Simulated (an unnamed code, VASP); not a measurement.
SbPt in VASP and in the unnamed code

Contents of INCAR:

```
SYSTEM = SbPt
ALGO     = Normal         ! electronic algorithm
EDIFF    = 1E-8           ! SCF threshold, eV
ENCUT    = 430            ! plane-wave cutoff, eV
GGA      = CA             ! functional
GGA_COMPAT= .FALSE.      
ISIF     = 2              ! what is computed and relaxed
ISMEAR   = -1             ! smearing method
LASPH    = .TRUE.         ! aspherical terms in the spheres
LCHARG   = .FALSE.        ! write CHGCAR
LEFG     = .TRUE.       
LREAL    = .FALSE.        ! projectors in reciprocal space
LWAVE    = .FALSE.        ! write WAVECAR
NBANDS   = 41             ! bands
NELM     = 120            ! most SCF steps
PREC     = Accurate       ! precision mode
SIGMA    = 0.08           ! smearing width, eV
```

File KPOINTS:

```
k-points
0
G
  11 11 8
  0 0 0
```

Contents of POSCAR:

```
SbPt
1.0
    4.1161850655      0.0000000000      0.0000000000
   -2.0580925328      3.5647208334      0.0000000000
    0.0000000000      0.0000000000      5.4536988600
Sb Pt
2 2
Direct
    0.3333333333      0.6666666667      0.2500000000
    0.6666666667      0.3333333333      0.7500000000
    0.0000000000      0.0000000000      0.0000000000
    0.0000000000      0.0000000000      0.5000000000
```

Input for the unnamed code:

```yaml
crystal:
  lattice:
    - [4.1161850655, 0.0, 0.0]
    - [-2.0580925328, 3.5647208334, 0.0]
    - [0.0, 0.0, 5.45369886]
  atoms:
    - { symbol: Sb, position: [0.3333333333, 0.6666666667, 0.25] }
    - { symbol: Sb, position: [0.6666666667, 0.3333333333, 0.75] }
    - { symbol: Pt, position: [0.0, 0.0, 0.0] }
    - { symbol: Pt, position: [0.0, 0.0, 0.5] }
kpoints:
  mp_grid: { grid: [11, 11, 8] }
scf:
  occupations: { method: fermi_dirac, width: 0.08 }
hamiltonian:
  xc: lda
  pseudopotentials: { kind: paw }
output:
  forces: true
  stress: true
  eigenvalues: true
  efg: { contact_densities: true }
```

Change from the starting cell: volume scaled by 0.99, PAW files.

Alike in both runs: task electric field gradients; functional LDA; k mesh 11 × 11 × 8; occupations fermi-dirac, width 0.08 eV; no spin polarisation.

```csv
,VASP,unnamed code
version,VASP 6.6.1,unnamed code
potentials or method,"VASP PAW LDA potentials, release 64 (Sb_d_GW, Pt_sv_GW)","PAW with the unnamed code's default frozen-core files, scalar-relativistic"
plane-wave cutoff (eV),430,420
valence electrons in the cell,66,66
```

|  | VASP | unnamed code | unnamed code less VASP |
| --- | --- | --- | --- |
| size of Vzz on the site where it differs most (V/Å²) | 108.0 | 56.1 | -51.88 |

LDA's correlation is that of Perdew and Zunger in VASP and of Perdew and Wang (1992) in the unnamed code.

Neither program's run includes spin-orbit coupling.

Cost of the runs:

- unnamed code: 16 s of wall time on 1 thread of an Arm Neoverse V1, started by `dft run input.yaml --threads 1 --pin off --max-ram 4096MiB --backend cpu --events-out ev --progress --plain --runs-dir out`.

Each time is that of a single run on a shared host, so it is rough. A time includes anything else that the run computed. The unnamed code was a development build. These times show the scale of the cost.
